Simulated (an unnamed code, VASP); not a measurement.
**Ge2Sb2Te5 in VASP and in the unnamed code**

INCAR

```
SYSTEM = Ge2Sb2Te5
ALGO = Normal ; EDIFF = 1E-6
ENCUT = 520 ; GGA = PE
ISIF = 2 ; ISMEAR = 0
LASPH = .True. ; LCHARG = .True.
LELF = .True. ; LREAL = .False.
LVHAR = .True. ; LWAVE = .False.
NBANDS = 44 ; NELM = 80
PREC = Accurate ; SIGMA = 0.03
```

File KPOINTS:

```
k-points
0
Gamma
  12 12 2
  0 0 0
```

Contents of POSCAR:

```
Ge2Sb2Te5
1.0
    3.7864426369      0.0000000000      0.0000000000
   -1.8932213185      3.2791555136      0.0000000000
    0.0000000000      0.0000000000     19.2665560695
Ge Sb Te
2 2 5
Direct
    0.0000000000      0.0000000000      0.3314713560
    0.0000000000      0.0000000000      0.6685286440
    0.3333333333      0.6666666667      0.1121550832
    0.6666666667      0.3333333333      0.8878449168
    0.0000000000      0.0000000000      0.0000000000
    0.3333333333      0.6666666667      0.7913602895
    0.6666666667      0.3333333333      0.2086397105
    0.3333333333      0.6666666667      0.4097504733
    0.6666666667      0.3333333333      0.5902495267
```

Input for the unnamed code:

```yaml
crystal:
  lattice:
    - [3.7864426369, 0.0, 0.0]
    - [-1.8932213185, 3.2791555136, 0.0]
    - [0.0, 0.0, 19.2665560695]
  atoms:
    - { symbol: Ge, position: [0.0, 0.0, 0.331471356] }
    - { symbol: Ge, position: [0.0, 0.0, 0.668528644] }
    - { symbol: Sb, position: [0.3333333333, 0.6666666667, 0.1121550832] }
    - { symbol: Sb, position: [0.6666666667, 0.3333333333, 0.8878449168] }
    - { symbol: Te, position: [0.0, 0.0, 0.0] }
    - { symbol: Te, position: [0.3333333333, 0.6666666667, 0.7913602895] }
    - { symbol: Te, position: [0.6666666667, 0.3333333333, 0.2086397105] }
    - { symbol: Te, position: [0.3333333333, 0.6666666667, 0.4097504733] }
    - { symbol: Te, position: [0.6666666667, 0.3333333333, 0.5902495267] }
basis:
  ecutwfc: 420
kpoints:
  mp_grid: { grid: [12, 12, 2] }
hamiltonian:
  xc: pbe
  pseudopotentials: { kind: paw, paw: { folder: soft_1 } }
scf:
  occupations: { method: gaussian, width: 0.03 }
output:
  forces: true
  stress: true
  eigenvalues: true
```

Alike in both runs: task single point; functional PBE; k mesh 12 × 12 × 2; occupations gaussian, width 0.03 eV; no spin polarisation.

|  | VASP | unnamed code |
| --- | --- | --- |
| version | VASP 6.6.1 | unnamed code |
| potentials or method | VASP PAW PBE potentials, release 64 (Ge_d, Sb, Te) | scalar-relativistic, plane waves, PAW |
| plane-wave cutoff (eV) | 520 | 420 |
| valence electrons in the cell | 68 | 138 |

|  | VASP | unnamed code | unnamed code less VASP |
| --- | --- | --- | --- |
| gap on the k mesh at the Fermi level (eV) | none | none | - |
| pressure (GPa) | 10.7 | 10.7 | -0.03 |
| traceless stress, the component that is largest in VASP (GPa) | -2.46 | -2.54 | -0.087 |
| rms of the force components (eV/Å) | 0.543 | 0.520 | -0.0223 |

Atom by atom the forces differ by 0.023 eV/Å (rms over components). A gap of «none» marks a metal or a gap that the smearing closes. The functional is the same, so the differences come from potentials, cutoffs and numerics. VASP's potentials hold 68 valence electrons a cell and the unnamed code's 138, so a difference there can come from the potentials and not from the codes.

Spin-orbit coupling is off throughout.

Cost of the runs:

|  | VASP | unnamed code |
| --- | --- | --- |
| wall time | not given | 39 s |
| run on | 1 core | 2 threads |
| processor | Intel Xeon Platinum 8488C (Sapphire Rapids) | Arm Neoverse N1 |
| launch command | `mpirun -np 1 vasp_std > vasp.out` | `dft run input.yaml --threads 2 --pin off --max-ram 4096MiB --backend cpu --events-out ev --progress --plain --runs-dir out` |

Each time is that of a single run on a shared host, so it is rough. A time includes anything else that the run computed. The unnamed code was a development build. These times show the scale of the cost.
